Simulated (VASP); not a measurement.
# Cu36Si (a cell with a defect) in VASP: notebook, part 2 of 2

VASP 6.6.1. Earlier steps stand in the parts before.

## (3) Single point, PBE

The input, INCAR:

```
ALGO = Normal
EDIFF = 1E-7
ENCUT = 520
GGA = PE
ISIF = 2
ISMEAR = 1
LASPH = T
LCHARG = F
LREAL = Auto
LUSENCCL = F
LWAVE = F
NBANDS = 224
NELM = 100
PREC = Accurate
SIGMA = 0.1
```

The input, KPOINTS:

```
k-points
0
Gamma
  3 3 2
```

The input, POSCAR:

```
Cu36Si
1.0
    0.0000000000      5.4455251000      5.4455251000
    5.4455251000      0.0000000000      5.4455251000
    7.2607001300      7.2607001300      0.0000000000
Cu Si
36 1
Direct
    0.0012774397     -0.0027599593      0.0002445437
   -0.0189411868      0.0017840504      0.2497551027
   -0.0544254827      0.0083554871      0.5395999057
    0.0135388223      0.0010211658      0.7453942881
   -0.0112263917      0.3298847247      0.0060914553
    0.0083520037      0.3150646838      0.2549339000
   -0.0056177439      0.3364519478      0.5019235497
   -0.0090512661      0.3328273209      0.7542375824
   -0.0072985223      0.6600978087      0.0088639928
   -0.0067569672      0.6606733410      0.2520513941
   -0.0018876114      0.6652373910      0.5046433524
   -0.0072801292      0.6600082976      0.7633029125
    0.3250663708     -0.0077374628      0.0151594099
    0.4116613551      0.0791790119      0.1702970163
    0.3283863123     -0.0042315640      0.4875353991
    0.3279786495     -0.0047967193      0.7537616299
    0.3200833223      0.3730757708     -0.0281242049
    0.3255752401      0.3456948862      0.2555818130
    0.3266384221      0.3191859258      0.5083705868
    0.3221586328      0.3081027087      0.7663213923
    0.3298611754      0.6687018237      0.0002039809
    0.3346590666      0.6482571454      0.2496896372
    0.3411144090      0.6126957341      0.5396690056
    0.3337141771      0.6809119980      0.7453358325
    0.7056093777     -0.0125377991     -0.0280519516
    0.6781848299     -0.0069832277      0.2556694049
    0.6520583744     -0.0061798104      0.5083674348
    0.6409454369     -0.0105718356      0.7662648251
    0.6561248472      0.3234470568      0.0055396152
    0.6632626993      0.3304926866      0.2552185910
    0.6627575584      0.3299793250      0.5002790795
    0.6631392842      0.3305169070      0.7450018249
    0.6626402157      0.6560335807      0.0060295202
    0.6477397066      0.6757027744      0.2549168743
    0.6690635561      0.6617789963      0.5019147747
    0.6655280933      0.6582429098      0.7542104439
    0.2245727998      0.8916515391      0.3564002165
```

Potentials or basis: VASP PAW PBE potentials, release 64 (Cu, Si).

Run with:

```sh
cat potpaw_PBE.64/Cu/POTCAR potpaw_PBE.64/Si/POTCAR > POTCAR
mpirun -np 1 vasp_std > vasp.out
```

OUTCAR:

```text
EDIFF = 1E-7
   ENCUT = 520
   GGA = PE
   ISIF = 2
   ISMEAR = 1
   LASPH = T
   LREAL = Auto
   NELM = 100
   PREC = Accurate

 ion  position               nearest neighbor table
   1  0.001  0.997  0.000-  25 2.48   2 2.50  16 2.52  21 2.53   5 2.54  13 2.55   8 2.56   4 2.56
                            26 2.56   9 2.59  29 2.59  10 2.59
   2  0.981  0.002  0.250-  37 2.23  26 2.34  30 2.49   1 2.50   5 2.52  13 2.54   6 2.55  10 2.57
                            27 2.60  11 2.61  22 2.72
   3  0.946  0.008  0.540-  37 2.16  28 2.34  31 2.35   4 2.39  27 2.50  12 2.51   7 2.55  11 2.65
                            15 2.68   6 2.68
   4  0.014  0.001  0.745-  25 2.35   3 2.39  16 2.44  24 2.47   8 2.52   7 2.54  15 2.55   1 2.56
                            12 2.62  32 2.62   9 2.67
   5  0.989  0.330  0.006-  33 2.51   2 2.52  20 2.52  12 2.52  30 2.53   1 2.54  17 2.57   8 2.57
                             9 2.57   6 2.58  29 2.59  13 2.60
   6  0.008  0.315  0.255-   2 2.55   7 2.57  18 2.57   5 2.58  10 2.59  31 2.59   9 2.59  30 2.60
                            14 2.63   3 2.68  17 2.68  37 2.72  34 2.78
   7  0.994  0.336  0.502-  35 2.51  32 2.52  19 2.53  10 2.53  18 2.54   4 2.54   3 2.55  11 2.56
                             8 2.56   6 2.57  31 2.59  15 2.60
   8  0.991  0.333  0.754-  36 2.51   4 2.52  20 2.52   1 2.56  19 2.56  11 2.56   7 2.56   5 2.57
                            12 2.57  29 2.58  32 2.58  16 2.60
   9  0.993  0.660  0.009-  17 2.39  25 2.39  10 2.50  12 2.52  33 2.57   5 2.57   1 2.59  21 2.59
[... 43 lines left out ...]
  31  0.663  0.330  0.500-  23 2.35   3 2.35  30 2.51  32 2.52   7 2.59  35 2.59  27 2.59  19 2.59
                             6 2.59  34 2.59  28 2.68  20 2.68
  32  0.663  0.331  0.745-  17 2.50  25 2.50  31 2.52   7 2.52  35 2.52  36 2.58   8 2.58  20 2.61
                            28 2.61  24 2.62   4 2.62  29 2.62
  33  0.663  0.656  0.006-   5 2.51  22 2.51  12 2.52  28 2.52  30 2.53  21 2.55  25 2.57  36 2.57
                             9 2.57  34 2.58  29 2.59  13 2.60
  34  0.648  0.676  0.255-  22 2.55  35 2.57  26 2.57  33 2.58  10 2.59  31 2.59   9 2.59  30 2.60
                            14 2.64  23 2.68  25 2.68  37 2.72   6 2.78
  35  0.669  0.662  0.502-   7 2.51  32 2.52  27 2.53  10 2.53  26 2.54  24 2.54  23 2.55  11 2.56
                            36 2.56  34 2.57  31 2.59  15 2.60
  36  0.666  0.658  0.754-   8 2.51  24 2.52  28 2.52  27 2.56  21 2.56  11 2.56  35 2.56  33 2.57
                            12 2.57  29 2.58  32 2.58  16 2.60
  37  0.225  0.892  0.356-  14 2.09  23 2.16   3 2.16  22 2.23   2 2.23  15 2.43  11 2.48  34 2.72
[... 231 lines left out ...]
 NGX is ok and might be reduce to    60

 number of electron     400.0000053 magnetization

 Free energy of the ion-electron system (eV)
  ---------------------------------------------------
  ext. energy  EPLUGINS =         0.00000000
  ---------------------------------------------------
  free energy    TOTEN  =      -136.81424565 eV

  energy without entropy =     -136.81078389  energy(sigma->0) =     -136.81309173

 E-fermi :   7.9421     XC(G=0): -12.7807

 val. band max:        7.9297240253   @ k =   0.3333   0.0000   0.5000
 cond. band min:       7.9675714215   @ k =  -0.3333   0.3333   0.0000
 fundamental gap:      0.0378473962
 Fermi energy:         7.9421084527

 k-point     1 :       0.0000    0.0000    0.0000
  band No.  band energies     occupation
      1      -2.6850      2.00000
      2      -0.7603      2.00000
      3       0.3318      2.00000
      4       0.9080      2.00000
      5       1.1232      2.00000
      6       1.2590      2.00000
[... 2139 lines left out ...]
    211       9.6617     -0.00000
    212       9.7402     -0.00000
 [bands above 212 left out]

------------------------ aborting loop because EDIFF is reached ----------------------------------------

  FORCE on cell =-STRESS in cart. coord.  units (eV):
  Direction    XX          YY          ZZ          XY          YZ          ZX
  --------------------------------------------------------------------------------------
  -------------------------------------------------------------------------------------
  Total       22.4355602     22.4119634     21.2551114      2.0071363     -3.4904388     -3.4623028
  in kB       83.4755860     83.3877896     79.0835112      7.4679162    -12.9868129    -12.8821280
  external PRESSURE =      81.9822956 kB  Pullay stress =       0.0000000 kB

 VOLUME and BASIS-vectors are now :
 -----------------------------------------------------------------------------
  energy-cutoff  :      520.00
  volume of cell :      430.61
      direct lattice vectors                 reciprocal lattice vectors
     0.000000000  5.445525100  5.445525100    -0.091818510  0.091818510  0.091818510
     5.445525100  0.000000000  5.445525100     0.091818510 -0.091818510  0.091818510
     7.260700130  7.260700130  0.000000000     0.068863882  0.068863882 -0.068863882

 POSITION                                       TOTAL-FORCE (eV/Angst)
 -----------------------------------------------------------------------------------
      5.43227      0.00873      5.43745         0.000279      0.000884     -0.001790
      1.82311      7.15578      5.35210         0.004620     -0.010865     -0.005655
      3.96337      9.06702      5.19465         0.005567     -0.002442     -0.006123
      5.41765      5.48581      0.07929         0.000820     -0.002390     -0.001054
      1.84062      5.42862      7.18079        -0.001869      0.000529     -0.000164
      3.56669      1.89648      1.76117        -0.000149      0.001223     -0.000825
[... 29 lines left out ...]
      9.06057      9.10025      7.20863        -0.001847      0.002058      0.001731
      7.44323      3.81063      6.07843         0.005376      0.008158      0.011552
 -----------------------------------------------------------------------------------
    total drift:                               -0.003401     -0.000474      0.000408

  FREE ENERGIE OF THE ION-ELECTRON SYSTEM (eV)
  ---------------------------------------------------
  free  energy   TOTEN  =      -136.8142456545 eV

  energy  without entropy=     -136.8107838943  energy(sigma->0) =     -136.81309173
```

stdout:

```text
Offloading initialized ...    1 GPUs detected
 POSCAR found type information on POSCAR CuSi
 POSCAR found :  2 types and      37 ions
 scaLAPACK will be used selectively (only on CPU)
 LDA part: xc-table for (Slater+PW92), standard interpolation
 POSCAR, INCAR and KPOINTS ok, starting setup
 FFT: planning ... GRIDC
 FFT: planning ... GRID_SOFT
 FFT: planning ... GRID
 WAVECAR not read
 entering main loop
```

Wall time 10 min (1 × NVIDIA H100 80GB with 1 thread of AMD EPYC 7R13 (Zen 3), shared host); peak memory 1.9 GiB.

Results:

- Free energy: -136.8142 eV
- Pressure: 8.2 GPa
- Largest force: 0.015 eV/Å
- Band gap on the k mesh: zero (bands 200 and 201 overlap by 0.45 eV)

Forces on the atoms (eV/Å):
```
Cu   0.000  0.001 -0.002
Cu   0.005 -0.011 -0.006
Cu   0.006 -0.002 -0.006
Cu   0.001 -0.002 -0.001
Cu  -0.002  0.001  0.000
Cu   0.000  0.001 -0.001
Cu  -0.002  0.002  0.001
Cu   0.001 -0.002  0.001
Cu   0.000  0.001 -0.003
Cu   0.001  0.002 -0.002
Cu   0.000 -0.001 -0.002
Cu  -0.002 -0.001  0.003
Cu   0.001 -0.001  0.000
Cu  -0.006 -0.005  0.009
Cu   0.000  0.000  0.004
Cu   0.000 -0.003  0.002
Cu  -0.001  0.007 -0.002
Cu  -0.001  0.001  0.001
Cu  -0.001 -0.001  0.000
Cu   0.001 -0.001  0.003
Cu  -0.001  0.001 -0.003
Cu  -0.007  0.003 -0.006
Cu  -0.002  0.005 -0.007
Cu  -0.001  0.000 -0.002
Cu   0.004 -0.001 -0.001
Cu  -0.003 -0.001  0.004
Cu   0.002 -0.002  0.000
Cu   0.000  0.001  0.002
Cu   0.001 -0.001  0.003
Cu  -0.001 -0.002 -0.002
Cu   0.002  0.002  0.002
Cu   0.000  0.001 -0.003
Cu   0.002 -0.001  0.000
Cu   0.002 -0.001 -0.001
Cu  -0.001  0.000  0.000
Cu  -0.002  0.002  0.002
Si   0.005  0.008  0.012
```

Stress tensor (GPa, compression positive):
```
 8.35  0.75 -1.29
 0.75  8.34 -1.30
-1.29 -1.30  7.91
```

Levels at points of the mesh, in eV from the Fermi level:
```csv
k point,band 197,band 198,band 199,band 200,band 201,band 202,band 203,band 204
"(0.00, 0.00, 0.00)",-0.74,-0.62,-0.14,0.24,0.78,0.84,0.86,1.02
"(0.00, 0.00, 0.50)",-1.21,-1.13,-1.12,-1.07,-0.18,-0.10,1.18,1.72
```

Caveat: the k points lie up to 0.37 Å⁻¹ apart.

The gap in the log of VASP goes by the Fermi energy; the results here count the filled bands.